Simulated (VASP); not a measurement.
# P (Cmce) in VASP: further runs

P is run at these levels: PBEsol+D3(BJ); tasks: single point.

Everything below comes from runs of VASP 6.6.1. Logs are shortened: lines on timing, memory, paths and dates and some standing lists are left out, and cuts for length are marked.

## 1. The cell of the first run

Symmetry: Cmce, No. 64, orthorhombic system. Conventional cell: a = 3.360 Å, b = 9.741 Å, c = 3.716 Å, α = 90.00°, β = 90.00°, γ = 90.00°. Within 3.0 Å of P (site symmetry m) lie 5 P at 2.23 to 2.80 Å.

## 2. Single point, PBEsol+D3(BJ)

INCAR

```
  ALGO = Normal
  EDIFF = 1E-6
  ENCUT = 520
  GGA = PS
  ISIF = 2
  ISMEAR = 0
  IVDW = 12
  LASPH = T
  LCHARG = F
  LREAL = F
  LWAVE = F
  NBANDS = 18
  NELM = 100
  PREC = Accurate
  SIGMA = 0.1
```

KPOINTS

```
k-points
0
Gamma
  14 14 12
```

POSCAR

```
P
1.0
    1.6798897496     -4.8703966446      0.0000000000
    1.6798897496      4.8703966446      0.0000000000
    0.0000000000      0.0000000000      3.7158179917
P
4
Direct
    0.1130464401      0.8869535599      0.9482551590
    0.6130464401      0.3869535599      0.5517448410
    0.8869535599      0.1130464401      0.0517448410
    0.3869535599      0.6130464401      0.4482551590
```

Potentials or basis: VASP PAW PBE potentials, release 64 (P).

Started as:

```
> cat potpaw_PBE.64/P/POTCAR > POTCAR
> mpirun -np 1 vasp_std > vasp.out
```

OUTCAR:

```text
EDIFF = 1E-6
   ENCUT = 520
   GGA = PS
   ISIF = 2
   ISMEAR = 0
   IVDW = 12
   LASPH = T
   LREAL = F
   NELM = 100
   PREC = Accurate
 IVDW          = 12

 ion  position               nearest neighbor table
   1  0.113  0.887  0.948-   2 2.23   2 2.23   3 2.24   2 2.80   2 2.80
   2  0.613  0.387  0.552-   1 2.23   1 2.23   4 2.24   1 2.80   1 2.80
   3  0.887  0.113  0.052-   4 2.23   4 2.23   1 2.24   4 2.80   4 2.80
   4  0.387  0.613  0.448-   3 2.23   3 2.23   2 2.24   3 2.80   3 2.80

  LATTYP: Found a base centered orthorhombic cell.
 ALAT       =     3.3597794992
 B/A-ratio  =     2.8992358848
 C/A-ratio  =     1.1059707914

  Lattice vectors:

 A1 = (   1.6798897496,  -4.8703966446,   0.0000000000)
 A2 = (   1.6798897496,   4.8703966446,   0.0000000000)
 A3 = (   0.0000000000,   0.0000000000,   3.7158179917)

Analysis of symmetry for initial positions (statically):
=====================================================================
 Subroutine PRICEL returns:
 Original cell was already a primitive cell.

 Routine SETGRP: Setting up the symmetry group for a
 base centered orthorhombic supercell.

 Subroutine GETGRP returns: Found  8 space group operations
 (whereof  4 operations were pure point group operations)
 out of a pool of  8 trial point group operations.

The static configuration has the point symmetry C_2h.
 The point group associated with its full space group is D_2h.

Analysis of symmetry for dynamics (positions and initial velocities):
=====================================================================
 Subroutine PRICEL returns:
 Original cell was already a primitive cell.

 Routine SETGRP: Setting up the symmetry group for a
 base centered orthorhombic supercell.

 Subroutine GETGRP returns: Found  8 space group operations
 (whereof  4 operations were pure point group operations)
 out of a pool of  8 trial point group operations.

The dynamic configuration has the point symmetry C_2h.
 The point group associated with its full space group is D_2h.

 Subroutine INISYM returns: Found  8 space group operations
 (whereof  4 operations are pure point group operations),
 and found     1 'primitive' translations

----------------------------------------------------------------------------------------

                                     Primitive cell

  volume of cell :      60.8036

  direct lattice vectors                    reciprocal lattice vectors
     1.679889750 -4.870396645  0.000000000     0.297638580 -0.102661043  0.000000000
     1.679889750  4.870396645  0.000000000     0.297638580  0.102661043  0.000000000
     0.000000000  0.000000000  3.715817992     0.000000000  0.000000000  0.269119748

  length of vectors
     5.151969822  5.151969822  3.715817992     0.314846017  0.314846017  0.269119748

  position of ions in fractional coordinates (direct lattice)
     0.113046440  0.886953560  0.948255159
     0.613046440  0.386953560  0.551744841
     0.886953560  0.113046440  0.051744841
     0.386953560  0.613046440  0.448255159

  ion indices of the primitive-cell ions
   primitive index   ion index
                 1           1
                 2           2
                 3           3
                 4           4

----------------------------------------------------------------------------------------

 KPOINTS: k-points

Automatic generation of k-mesh.
 Grid dimensions read from file:
 generate k-points for:   14   14   12

 Generating k-lattice:

  Cartesian coordinates                     Fractional coordinates (reciprocal lattice)
     0.021259899 -0.007332932  0.000000000     0.071428571 -0.000000000  0.000000000
     0.021259899  0.007332932  0.000000000    -0.000000000  0.071428571  0.000000000
     0.000000000  0.000000000  0.022426646     0.000000000  0.000000000  0.083333333

  Length of vectors
     0.022489001  0.022489001  0.022426646

  Shift w.r.t. Gamma in fractional coordinates (k-lattice)
     0.000000000  0.000000000  0.000000000

 Subroutine IBZKPT returns following result:
 ===========================================

 Found    399 irreducible k-points:

 Following reciprocal coordinates:
            Coordinates               Weight
  0.000000  0.000000  0.000000      1.000000
  0.071429 -0.000000  0.000000      4.000000
  0.142857 -0.000000  0.000000      4.000000
  0.214286 -0.000000  0.000000      4.000000
  0.285714  0.000000  0.000000      4.000000
  0.357143 -0.000000  0.000000      4.000000
[... 16 lines left out ...]
  0.214286  0.142857  0.000000      4.000000
  0.285714  0.142857  0.000000      4.000000
 [... further k-points ...]
   k-points           NKPTS =    399   k-points in BZ     NKDIM =    399   number of bands    NBANDS=     18
   number of dos      NEDOS =    301   number of ions     NIONS =      4
   total plane-waves  NPLWV =  44800
   dimension x,y,z NGX =    40 NGY =   40 NGZ =   28
   dimension x,y,z NGXF=    80 NGYF=   80 NGZF=   56
   ions per type =               4
[... 106 lines left out ...]
      2      -3.0133      2.00000
      3      -0.5066      2.00000
      4       1.6713      2.00000
      5       2.2510      2.00000
      6       4.1673      2.00000
[... 10 lines left out ...]
     17      13.8152      0.00000
     18      15.4270      0.00000

 k-point     5 :       0.2857    0.0000    0.0000
  band No.  band energies     occupation
      1      -6.4880      2.00000
      2      -2.7377      2.00000
      3      -1.4708      2.00000
      4       1.1910      2.00000
      5       2.2539      2.00000
      6       4.4799      2.00000
[... 10 lines left out ...]
     17      14.9725      0.00000
     18      15.8392      0.00000

 k-point     6 :       0.3571   -0.0000    0.0000
  band No.  band energies     occupation
      1      -5.9008      2.00000
      2      -2.4818      2.00000
      3      -2.3637      2.00000
      4       0.2452      2.00000
      5       2.9580      2.00000
      6       4.7690      2.00000
[... 10 lines left out ...]
     17      16.1079      0.00000
     18      16.4147      0.00000

 k-point     7 :       0.4286   -0.0000    0.0000
  band No.  band energies     occupation
      1      -5.1940      2.00000
      2      -3.4647      2.00000
      3      -1.8833      2.00000
      4      -0.5820      2.00000
      5       3.7404      2.00000
      6       4.9044      2.00000
[... 10 lines left out ...]
     17      16.6057      0.00000
     18      16.8364      0.00000

 k-point     8 :       0.5000   -0.0000    0.0000
  band No.  band energies     occupation
      1      -4.3770      2.00000
      2      -4.3770      2.00000
      3      -1.2908      2.00000
      4      -1.2908      2.00000
      5       4.4947      2.00000
      6       4.4947      2.00000
[... 10 lines left out ...]
     17      17.0371      0.00000
     18      17.0371      0.00000
[... 229 lines left out ...]
     17      14.3458      0.00000
     18      15.2691      0.00000

 k-point    20 :      -0.1429    0.0714    0.0000
  band No.  band energies     occupation
      1      -7.4380      2.00000
      2      -3.5015      2.00000
      3       0.8068      2.00000
      4       1.2229      2.00000
      5       3.7169      2.00000
      6       4.2456      2.00000
[... 10 lines left out ...]
     17      15.3343      0.00000
     18      15.5443      0.00000

 k-point    21 :      -0.0714    0.0714    0.0000
  band No.  band energies     occupation
      1      -7.5268      2.00000
      2      -3.4441      2.00000
      3       0.9733      2.00000
      4       1.0099      2.00000
      5       3.6093      2.00000
      6       4.5107      2.00000
[... 10 lines left out ...]
     17      15.5354      0.00000
     18      16.1346      0.00000

 k-point    22 :       0.1429    0.1429    0.0000
  band No.  band energies     occupation
      1      -6.5740      2.00000
      2      -2.3688      2.00000
      3      -1.3703      2.00000
      4       0.9511      2.00000
      5       1.7690      2.00000
      6       4.4431      2.00000
[... 10 lines left out ...]
     17      15.1000      0.00000
     18      15.9962      0.00000

 k-point    23 :       0.2143    0.1429    0.0000
  band No.  band energies     occupation
      1      -6.0263      2.00000
      2      -2.3135      2.00000
      3      -1.8540      2.00000
      4      -0.1433      2.00000
      5       2.2862      2.00000
      6       4.7675      2.00000
[... 10 lines left out ...]
     17      15.7336      0.00000
     18      17.0296      0.00000

 k-point    24 :       0.2857    0.1429    0.0000
  band No.  band energies     occupation
      1      -5.3548      2.00000
      2      -3.2440      2.00000
      3      -1.2741      2.00000
      4      -1.0982      2.00000
      5       2.9442      2.00000
      6       5.1071      2.00000
[... 10 lines left out ...]
     17      15.8791      0.00000
     18      17.1483      0.00000

 [... further k-points ...]

------------------------ aborting loop because EDIFF is reached ----------------------------------------

 Edisp (eV)   -1.48828

 E8    (eV) :    -0.8829

  FORCE on cell =-STRESS in cart. coord.  units (eV):
  Direction    XX          YY          ZZ          XY          YZ          ZX
  --------------------------------------------------------------------------------------
  -------------------------------------------------------------------------------------
  Total       0.75502     0.71303     0.75552     0.00000     0.00000     0.00000
  in kB      19.89479    18.78835    19.90793     0.00000     0.00000     0.00000
  external pressure =       19.53 kB  Pullay stress =        0.00 kB

 VOLUME and BASIS-vectors are now :
 -----------------------------------------------------------------------------
  energy-cutoff  :      520.00
  volume of cell :       60.80
      direct lattice vectors                 reciprocal lattice vectors
     1.679889750 -4.870396645  0.000000000     0.297638580 -0.102661043  0.000000000
     1.679889750  4.870396645  0.000000000     0.297638580  0.102661043  0.000000000
     0.000000000  0.000000000  3.715817992     0.000000000  0.000000000  0.269119748

 POSITION                                       TOTAL-FORCE (eV/Angst)
 -----------------------------------------------------------------------------------
      1.67989      3.76923      3.52354         0.000000      0.026485     -0.034981
      1.67989     -1.10116      2.05018         0.000000      0.026485      0.034981
      1.67989     -3.76923      0.19227         0.000000     -0.026485      0.034981
      1.67989      1.10116      1.66563         0.000000     -0.026485     -0.034981
 -----------------------------------------------------------------------------------
    total drift:                                0.000000      0.000000     -0.000000

  FREE ENERGIE OF THE ION-ELECTRON SYSTEM (eV)
  ---------------------------------------------------
  free  energy   TOTEN  =       -24.3603144440 eV

  energy  without entropy=      -24.3569166438  energy(sigma->0) =      -24.35861554
```

Wall time 3.9 min (1 thread of AMD EPYC 9R45 (Zen 5), shared host); peak memory 0.39 GiB.

What came out:

| Quantity | Value |
| --- | --- |
| Free energy | -24.3603 eV |
| Pressure | 2.0 GPa |
| Largest force | 0.044 eV/Å |
| Band gap on the k mesh | zero (bands 10 and 11 overlap by 1.04 eV) |
| Dispersion energy per atom | -0.372 eV |

Forces on the atoms (eV/Å):
```
P    0.000  0.026 -0.035
P    0.000  0.026  0.035
P    0.000 -0.026  0.035
P    0.000 -0.026 -0.035
```

Stress tensor (GPa, compression positive):
```
1.99 0.00 0.00
0.00 1.88 0.00
0.00 0.00 1.99
```

Levels at points of the mesh, in eV from the Fermi level:
```
           k point  band 6  band 7  band 8  band 9  band 10  band 11  band 12  band 13  band 14  band 15
(0.00, 0.00, 0.00)   -4.52   -3.25   -3.25   -2.58    -1.09     1.43     1.90     2.17     4.59     6.12
(0.50, 0.00, 0.00)   -4.59   -2.67   -2.67   -2.31    -2.31     0.37     0.37     1.60     1.60     3.89
(0.50, 0.50, 0.00)   -5.08   -4.25   -2.43   -2.18    -1.17    -0.12     1.25     2.77     4.08     5.41
(0.00, 0.00, 0.50)   -5.86   -2.99   -2.99   -0.31    -0.31     1.02     1.02     1.32     1.32     6.57
(0.50, 0.00, 0.50)   -6.85   -6.30   -6.30   -2.36    -2.36     1.34     1.34     6.61     6.61     7.08
(0.50, 0.50, 0.50)   -3.21   -2.15   -2.15   -0.79    -0.79     1.01     1.01     1.97     1.97     3.45
```

Caveat: the PAW data sets were made with another functional, which shifts forces and pressure a little.

## 3. Single point, PBEsol+D3(BJ)

This run uses another cell than the first one, of 15.87 Å³/atom.

INCAR

```
SYSTEM = P
PREC     = Accurate       ! precision mode
ENCUT    = 520            ! plane-wave cutoff, eV
EDIFF    = 1E-6           ! SCF threshold, eV
ISMEAR   = 0              ! smearing method
SIGMA    = 0.1            ! smearing width, eV
LREAL    = .FALSE.        ! projectors in reciprocal space
LASPH    = .TRUE.         ! aspherical terms in the spheres
NELM     = 60             ! most SCF steps
ALGO     = Normal         ! electronic algorithm
ISIF     = 2              ! what is computed and relaxed
LWAVE    = .FALSE.        ! write WAVECAR
LCHARG   = .TRUE.         ! write CHGCAR
GGA      = PS             ! functional
IVDW     = 12             ! dispersion correction
LELF     = .TRUE.         ! ELF
LVHAR    = .TRUE.       
NBANDS   = 18             ! bands
```

KPOINTS

```
regular mesh
0
G
  14 14 12
  0 0 0
```

POSCAR

```
P
1.0
    1.6745702520     -4.9477782965      0.0000000000
    1.6745702520      4.9477782965      0.0000000000
    0.0000000000      0.0000000000      3.8298057094
P
4
Direct
    0.1111676012      0.8888323988      0.9430552443
    0.6111676012      0.3888323988      0.5569447557
    0.8888323988      0.1111676012      0.0569447557
    0.3888323988      0.6111676012      0.4430552443
```

Potentials or basis: VASP PAW PBE potentials, release 64 (P).

Started as:

```
> cat potpaw_PBE.64/P/POTCAR > POTCAR
> mpirun -np 1 vasp_std > vasp.out
```

Run time: 4.3 min. Hardware: 1 thread of AMD EPYC 9R45 (Zen 5), shared host; peak memory 0.4 GiB.

Results (log left out):

```
Free energy                : -24.3808 eV
Pressure                   : 0.0 GPa
Largest force              : 0.039 eV/Å
Band gap on the k mesh     : zero (bands 10 and 11 overlap by 0.70 eV)
Dispersion energy per atom : -0.356 eV
```

Forces on the atoms (eV/Å):
```
P    0.000  0.027 -0.029
P    0.000  0.027  0.029
P    0.000 -0.027  0.029
P    0.000 -0.027 -0.029
```

Stress tensor (GPa, compression positive):
```
 0.02  0.00  0.00
 0.00 -0.13  0.00
 0.00  0.00  0.05
```

Levels at points of the mesh, in eV from the Fermi level:
| k point | band 8 | band 9 | band 10 | band 11 | band 12 | band 13 |
| --- | --- | --- | --- | --- | --- | --- |
| (0.00, 0.00, 0.00) | -3.05 | -2.75 | -1.19 | 1.31 | 1.78 | 1.83 |
| (0.50, 0.00, 0.00) | -2.86 | -2.49 | -2.49 | 0.41 | 0.41 | 1.40 |
| (0.50, 0.50, 0.00) | -2.33 | -2.18 | -1.03 | 0.06 | 1.03 | 2.67 |
| (0.00, 0.00, 0.50) | -3.03 | -0.42 | -0.42 | 1.36 | 1.36 | 1.38 |
| (0.50, 0.00, 0.50) | -6.14 | -2.35 | -2.35 | 1.38 | 1.38 | 6.21 |
| (0.50, 0.50, 0.50) | -2.27 | -0.88 | -0.88 | 1.03 | 1.03 | 2.18 |

Caveat: the PAW data sets were made with another functional, which shifts forces and pressure a little.

## 4. Single point, PBEsol+D3(BJ)

This run uses another cell than the first one, of 17.11 Å³/atom.

INCAR

```
SYSTEM = P
ALGO = Normal
EDIFF = 1E-6
ENCUT = 520
GGA = PS
ISIF = 2
ISMEAR = 0
IVDW = 12
LASPH = .True.
LCHARG = .True.
LELF = .True.
LREAL = .False.
LVHAR = .True.
LWAVE = .False.
NBANDS = 18
NELM = 80
PREC = Accurate
SIGMA = 0.1
```

KPOINTS

```
k-points
0
Gamma
  14 14 12
  0 0 0
```

POSCAR

```
P
1.0
    1.6645311378     -5.0570868245      0.0000000000
    1.6645311378      5.0570868245      0.0000000000
    0.0000000000      0.0000000000      4.0653266886
P
4
Direct
    0.1077481833      0.8922518167      0.9323604257
    0.6077481833      0.3922518167      0.5676395743
    0.8922518167      0.1077481833      0.0676395743
    0.3922518167      0.6077481833      0.4323604257
```

Started as:

```
> cat potpaw_PBE.64/P/POTCAR > POTCAR
> mpirun -np 1 vasp_std > vasp.out
```

It took 4.6 min on 1 thread of AMD EPYC 9R45 (Zen 5), shared host; peak memory 0.43 GiB.

Results (log left out):

```
Free energy                : -24.3520 eV
Pressure                   : -2.1 GPa
Largest force              : 0.035 eV/Å
Band gap on the k mesh     : zero (bands 10 and 11 overlap by 0.35 eV)
Dispersion energy per atom : -0.329 eV
```

Forces on the atoms (eV/Å):
```
P    0.000  0.024 -0.026
P    0.000  0.024  0.026
P    0.000 -0.024  0.026
P    0.000 -0.024 -0.026
```

Stress tensor (GPa, compression positive):
```
-2.03  0.00  0.00
 0.00 -2.17  0.00
 0.00  0.00 -2.00
```

Levels at points of the mesh, in eV from the Fermi level:
```csv
k point,band 6,band 7,band 8,band 9,band 10,band 11,band 12,band 13,band 14,band 15
"(0.00, 0.00, 0.00)",-4.14,-4.01,-2.86,-2.73,-1.32,1.20,1.21,1.85,3.66,5.57
"(0.50, 0.00, 0.00)",-4.89,-3.13,-3.13,-2.63,-2.63,0.65,0.65,1.13,1.13,3.42
"(0.50, 0.50, 0.00)",-5.07,-4.47,-2.13,-1.97,-0.59,0.37,0.74,2.52,3.33,5.80
"(0.00, 0.00, 0.50)",-5.33,-3.05,-3.05,-0.70,-0.70,1.45,1.45,1.99,1.99,5.54
"(0.50, 0.00, 0.50)",-6.12,-5.85,-5.85,-2.17,-2.17,1.51,1.51,5.18,5.18,6.45
"(0.50, 0.50, 0.50)",-3.15,-2.37,-2.37,-1.10,-1.10,1.22,1.22,2.64,2.64,2.83
```

Caveat: the PAW data sets were made with another functional, which shifts forces and pressure a little.

## 5. The runs side by side

```csv
cell,gap on the mesh (eV),pressure (GPa),largest force (eV/Å)
"a = 5.152, b = 5.152, c = 3.716 Å, angles 90.0, 90.0, 141.9°, 4 atoms, atomic positions A",none,2.0,0.04
"a = 5.223, b = 5.223, c = 3.830 Å, angles 90.0, 90.0, 142.6°, 4 atoms, atomic positions B",none,0.0,0.04
"a = 5.324, b = 5.324, c = 4.065 Å, angles 90.0, 90.0, 143.6°, 4 atoms, atomic positions C",none,-2.1,0.04
```

Alike in all rows: task single point; level PBEsol+D3(BJ); potentials or basis VASP PAW PBE potentials, release 64 (P); no spin polarisation; k mesh 14 × 14 × 12; cutoff (eV) 520; smearing gaussian 0.1 eV.

Caveats: the PAW data sets were made with another functional, which shifts forces and pressure a little.

Total energies depend on the potentials used, so only differences within one code and one set of settings carry meaning.
